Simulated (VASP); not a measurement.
# WSeS (m.b) in VASP: single point with PBEsol+D3(BJ)

Aim: the single point of WSeS (m.b) with PBEsol+D3(BJ).

All numbers are computed with VASP 6.6.1; they aren't measurements. Logs are shortened: lines on timing, memory, paths and dates and some standing lists are left out, and cuts for length are marked.

## 1. The cell of the first run

The cell holds a slab with vacuum, 3 atoms: a = 3.152 Å, b = 3.152 Å, c = 24.540 Å, α = 90.00°, β = 90.00°, γ = 120.00°.

## 2. Single point, PBEsol+D3(BJ)

Contents of INCAR:

```
SYSTEM = WSeS
PREC = Accurate ; ENCUT = 400
EDIFF = 1E-6 ; ISMEAR = 0
SIGMA = 0.04 ; LREAL = .FALSE.
LASPH = .TRUE. ; NELM = 120
ALGO = Normal ; ISIF = 2
LWAVE = .FALSE. ; LCHARG = .TRUE.
LDIPOL = .TRUE. ; IDIPOL = 3
DIPOL = 0.5 0.5 0.619 ; GGA = PS
IVDW = 12 ; LELF = .TRUE.
LVHAR = .TRUE. ; LVACPOTAV = .TRUE.
NBANDS = 20 ; GGA_COMPAT = .FALSE.
NELMDL = -8
```

Contents of KPOINTS:

```
regular mesh
0
G
  12 12 1
  0 0 0
```

Contents of POSCAR:

```
WSeS
1.0
    3.1524268963      0.0000000000      0.0000000000
   -1.5762134482      2.7300817757      0.0000000000
    0.0000000000      0.0000000000     24.5400000000
S W Se
1 1 1
Direct
    0.0000000000      0.0000000000      0.5540226627
    0.3333333333      0.6666666667      0.6169799530
    0.0000000000      0.0000000000      0.6872453337
```

Potentials or basis: VASP PAW PBE potentials, release 64 (S, W_sv, Se).

On the command line:

```bash
$ cat potpaw_PBE.64/S/POTCAR potpaw_PBE.64/W_sv/POTCAR potpaw_PBE.64/Se/POTCAR > POTCAR
$ mpirun -np 1 vasp_std > vasp.out
```

OUTCAR:

```text
SYSTEM = WSeS
   PREC = Accurate
   ENCUT = 400
   EDIFF = 1E-6
   ISMEAR = 0
   LREAL = .FALSE.
   LASPH = .TRUE.
   NELM = 120
   ISIF = 2
   GGA = PS
   IVDW = 12
   NELMDL = -8
 IVDW          = 12

 ion  position               nearest neighbor table
   1  0.000  0.000  0.554-   2 2.39   2 2.39   2 2.39
   2  0.333  0.667  0.617-   1 2.39   1 2.39   1 2.39   3 2.51   3 2.51   3 2.51
   3  0.000  0.000  0.687-   2 2.51   2 2.51   2 2.51

  LATTYP: Found a hexagonal cell.
 ALAT       =     3.1524268963
 C/A-ratio  =     7.7844786913

  Lattice vectors:

 A1 = (   3.1524268963,   0.0000000000,   0.0000000000)
 A2 = (  -1.5762134482,   2.7300817757,   0.0000000000)
 A3 = (   0.0000000000,   0.0000000000,  24.5400000000)

Analysis of symmetry for initial positions (statically):
=====================================================================
 Subroutine PRICEL returns:
 Original cell was already a primitive cell.

 Routine SETGRP: Setting up the symmetry group for a
 hexagonal supercell.

 Subroutine GETGRP returns: Found  6 space group operations
 (whereof  6 operations were pure point group operations)
 out of a pool of 24 trial point group operations.

The static configuration has the point symmetry C_3v.

Analysis of symmetry for dynamics (positions and initial velocities):
=====================================================================
 Subroutine PRICEL returns:
 Original cell was already a primitive cell.

 Routine SETGRP: Setting up the symmetry group for a
 hexagonal supercell.

 Subroutine GETGRP returns: Found  6 space group operations
 (whereof  6 operations were pure point group operations)
 out of a pool of 24 trial point group operations.

The dynamic configuration has the point symmetry C_3v.

 Subroutine INISYM returns: Found  6 space group operations
 (whereof  6 operations are pure point group operations),
 and found     1 'primitive' translations

----------------------------------------------------------------------------------------

                                     Primitive cell

  volume of cell :     211.2006

  direct lattice vectors                    reciprocal lattice vectors
     3.152426896  0.000000000  0.000000000     0.317215921  0.183144697  0.000000000
    -1.576213448  2.730081776  0.000000000     0.000000000  0.366289394  0.000000000
     0.000000000  0.000000000 24.540000000     0.000000000  0.000000000  0.040749796

  length of vectors
     3.152426896  3.152426896 24.540000000     0.366289394  0.366289394  0.040749796

  position of ions in fractional coordinates (direct lattice)
     0.000000000  0.000000000  0.554022663
     0.333333333  0.666666667  0.616979953
     0.000000000  0.000000000  0.687245334

  ion indices of the primitive-cell ions
   primitive index   ion index
                 1           1
                 2           2
                 3           3

----------------------------------------------------------------------------------------

 KPOINTS: regular mesh

Automatic generation of k-mesh.
 Grid dimensions read from file:
 generate k-points for:   12   12    1

 Generating k-lattice:

  Cartesian coordinates                     Fractional coordinates (reciprocal lattice)
     0.026434660  0.015262058  0.000000000     0.083333333  0.000000000  0.000000000
     0.000000000  0.030524116  0.000000000     0.000000000  0.083333333  0.000000000
     0.000000000  0.000000000  0.040749796     0.000000000  0.000000000  1.000000000

  Length of vectors
     0.030524116  0.030524116  0.040749796

  Shift w.r.t. Gamma in fractional coordinates (k-lattice)
     0.000000000  0.000000000  0.000000000

 Subroutine IBZKPT returns following result:
 ===========================================

 Found     19 irreducible k-points:

 Following reciprocal coordinates:
            Coordinates               Weight
  0.000000  0.000000  0.000000      1.000000
  0.083333  0.000000  0.000000      6.000000
  0.166667  0.000000  0.000000      6.000000
  0.250000  0.000000  0.000000      6.000000
  0.333333  0.000000  0.000000      6.000000
  0.416667  0.000000  0.000000      6.000000
[... 11 lines left out ...]
  0.333333  0.250000  0.000000     12.000000
  0.333333  0.333333  0.000000      2.000000
   k-points           NKPTS =     19   k-points in BZ     NKDIM =     19   number of bands    NBANDS=     20
   number of dos      NEDOS =    301   number of ions     NIONS =      3
   total plane-waves  NPLWV =  92160
   dimension x,y,z NGX =    24 NGY =   24 NGZ =  160
   dimension x,y,z NGXF=    48 NGYF=   48 NGZF=  320
   ions per type =               1   1   1
   NGX,Y,Z   is equivalent  to a cutoff of  12.66, 12.66, 10.84 a.u.
   NGXF,Y,Z  is equivalent  to a cutoff of  25.31, 25.31, 21.68 a.u.
 SYSTEM =  WSeS
   PREC   = accura    normal or accurate (medium, high low for compatibility)
   ISTART =      0    job   : 0-new  1-cont  2-samecut
   ICHARG =      2    charge: 1-file 2-atom 10-const
   ISPIN  =      1    spin polarized calculation?
   LNONCOLLINEAR =      F non collinear calculations
   LSORBIT =      F    spin-orbit coupling
   LASPH  =      T    aspherical Exc in radial PAW
   ENCUT  =  400.0 eV  29.40 Ry    5.42 a.u.   5.14  5.14 40.02*2*pi/ulx,y,z
   NELM   =    120;   NELMIN=  2; NELMDL= -8     # of ELM steps
   EDIFF  = 0.1E-05   stopping-criterion for ELM
   LREAL  =      F    real-space projection
   EDIFFG = 0.1E-04   stopping-criterion for IOM
   NSW    =      0    number of steps for IOM
   IBRION =     -1    ionic relax: 0-MD 1-quasi-New 2-CG
   NFREE  =      0    steps in history (QN), initial steepest desc. (CG)
   ISIF   =      2    stress and relaxation
   ISYM   =      2    0-nonsym 1-usesym 2-fastsym
   POTIM  = 0.5000    time-step for ionic-motion
   TEBEG  =    0.0;   TEEND  =   0.0 temperature during run
   PSTRESS=    0.0 pullay stress
   NELECT =      26.0000    total number of electrons
   NUPDOWN=      -1.0000    fix difference up-down
   EMIN   =  10.00;   EMAX   =-10.00  energy-range for DOS
   EFERMI =   0.00;   METHOD = LEGACY
   ISMEAR =     0;   SIGMA  =   0.04  broadening in eV -4-tet -1-fermi 0-gaus
   EFERMI_NEDOS =   21; number of points for ismear=-14 and -15
   IALGO  =     38    algorithm
   IMIX   =      4    mixing-type and parameters
     AMIX     =   0.40;   BMIX     =  1.00
     AMIX_MAG =   1.60;   BMIX_MAG =  1.00
  volume/ion in A,a.u.               =      70.40       475.08
  Fermi-wavevector in a.u.,A,eV,Ry     =   0.814393  1.538980  9.023880  0.663236
  Thomas-Fermi vector in A             =   1.924292
   LORBIT       =      0    0 simple, 1 ext, 2 COOP (PROOUT), +10 PAW based schemes
   GGA     = PS    functional components
   LHFCALC =     F    Hartree Fock is set to
   AEXX    =    0.0000 exact exchange contribution
   IVDW    =    12    specifies the selected vdW correction
   LEPSILON=     F    determine dielectric tensor
   LRPA    =     F    only Hartree local field effects (RPA)
 non-spin polarized calculation
 Gauss-broadening in eV      SIGMA  =   0.04
  energy-cutoff  :      400.00
  volume of cell :      211.20
 maximum number of plane-waves:      3862
 NGX is ok and might be reduce to    24
   NGX = 11   NGY = 11   NGZ = 81

 dipolmoment           0.000000      0.000000      0.000019 electrons x Angstroem

 number of electron      25.9999996 magnetization

 dipolmoment           0.000000      0.000000     -0.033104 electrons x Angstroem

 Free energy of the ion-electron system (eV)
  ---------------------------------------------------
  ext. energy  EPLUGINS =         0.00000000
  ---------------------------------------------------
  free energy    TOTEN  =       -24.18135826 eV

  energy without entropy =      -24.18135826  energy(sigma->0) =      -24.18135826

 E-fermi :  -1.9284     XC(G=0):  -3.3079

 val. band max:       -2.2629328792   @ k =   0.3333   0.3333   0.0000
 cond. band min:      -0.5081757755   @ k =   0.1667   0.1667   0.0000
 fundamental gap:      1.7547571037
 Fermi energy:        -1.9284073913

 k-point     1 :       0.0000    0.0000    0.0000
  band No.  band energies     occupation
      1     -76.0776      2.00000
      2     -40.3978      2.00000
      3     -40.1594      2.00000
      4     -40.1594      2.00000
      5     -17.3729      2.00000
      6     -15.7950      2.00000
[... 12 lines left out ...]
     19       3.0654      0.00000
     20       3.1477      0.00000

 k-point     2 :       0.0833    0.0000    0.0000
  band No.  band energies     occupation
      1     -76.0763      2.00000
      2     -40.3931      2.00000
      3     -40.1849      2.00000
      4     -40.1653      2.00000
      5     -17.2508      2.00000
      6     -15.7379      2.00000
[... 12 lines left out ...]
     19       3.2810      0.00000
     20       3.3090      0.00000

 k-point     3 :       0.1667    0.0000    0.0000
  band No.  band energies     occupation
      1     -76.0727      2.00000
      2     -40.3801      2.00000
      3     -40.2540      2.00000
      4     -40.1814      2.00000
      5     -16.9006      2.00000
      6     -15.5752      2.00000
[... 12 lines left out ...]
     19       3.7013      0.00000
     20       3.7543      0.00000

 k-point     4 :       0.2500    0.0000    0.0000
  band No.  band energies     occupation
      1     -76.0678      2.00000
      2     -40.3624      2.00000
      3     -40.3469      2.00000
      4     -40.2032      2.00000
      5     -16.3711      2.00000
      6     -15.3338      2.00000
[... 314 lines left out ...]
 k-point    18 :       0.3333    0.2500    0.0000
  band No.  band energies     occupation
      1     -76.0563      2.00000
      2     -40.4651      2.00000
      3     -40.3544      2.00000
      4     -40.3201      2.00000
      5     -14.7457      2.00000
      6     -14.5793      2.00000
[... 12 lines left out ...]
     19       5.3994      0.00000
     20       6.6647      0.00000

 k-point    19 :       0.3333    0.3333    0.0000
  band No.  band energies     occupation
      1     -76.0557      2.00000
      2     -40.4352      2.00000
      3     -40.3998      2.00000
      4     -40.3178      2.00000
      5     -14.6461      2.00000
      6     -14.5104      2.00000
[... 12 lines left out ...]
     19       4.8164      0.00000
     20       6.9330      0.00000

------------------------ aborting loop because EDIFF is reached ----------------------------------------

 Edisp (eV)   -0.83190

 E8    (eV) :    -0.5710

  FORCE on cell =-STRESS in cart. coord.  units (eV):
  Direction    XX          YY          ZZ          XY          YZ          ZX
  --------------------------------------------------------------------------------------
  -------------------------------------------------------------------------------------
  Total       1.04416     1.04416     0.31554    -0.00000     0.00000    -0.00000
  in kB       7.92102     7.92102     2.39374    -0.00000     0.00000    -0.00000
  external pressure =        6.08 kB  Pullay stress =        0.00 kB

 VOLUME and BASIS-vectors are now :
 -----------------------------------------------------------------------------
  energy-cutoff  :      400.00
  volume of cell :      211.20
      direct lattice vectors                 reciprocal lattice vectors
     3.152426896  0.000000000  0.000000000     0.317215921  0.183144697  0.000000000
    -1.576213448  2.730081776  0.000000000     0.000000000  0.366289394  0.000000000
     0.000000000  0.000000000 24.540000000     0.000000000  0.000000000  0.040749796

 POSITION                                       TOTAL-FORCE (eV/Angst)
 -----------------------------------------------------------------------------------
      0.00000      0.00000     13.59572         0.000000     -0.000000     -0.138730
     -0.00000      1.82005     15.14069         0.000000      0.000000      0.062584
      0.00000      0.00000     16.86500        -0.000000     -0.000000      0.076145
 -----------------------------------------------------------------------------------
    total drift:                                0.000000      0.000000     -0.000133

  FREE ENERGIE OF THE ION-ELECTRON SYSTEM (eV)
  ---------------------------------------------------
  free  energy   TOTEN  =       -25.0132570430 eV

  energy  without entropy=      -25.0132570430  energy(sigma->0) =      -25.01325704

 vacuum level on the upper side and lower side of the slab         2.782         3.478
```

Run time: 86 s. Hardware: 1 thread of Intel Xeon Platinum 8259CL at 2.50GHz (Skylake/Cascade Lake), shared host; peak memory 0.32 GiB.

Results:

| Quantity | Value |
| --- | --- |
| Free energy | -25.0133 eV |
| Largest force | 0.139 eV/Å |
| Band gap on the k mesh | 1.75 eV, indirect (least direct gap 2.07 eV) |
| Dispersion energy per atom | -0.277 eV |

Forces on the atoms (eV/Å):
```
S    0.000  0.000 -0.139
W    0.000  0.000  0.063
Se   0.000  0.000  0.076
```

Caveat: the PAW data sets were made with another functional, which shifts forces and pressure a little; spin-orbit coupling is left out, which moves the levels of the heavy elements.
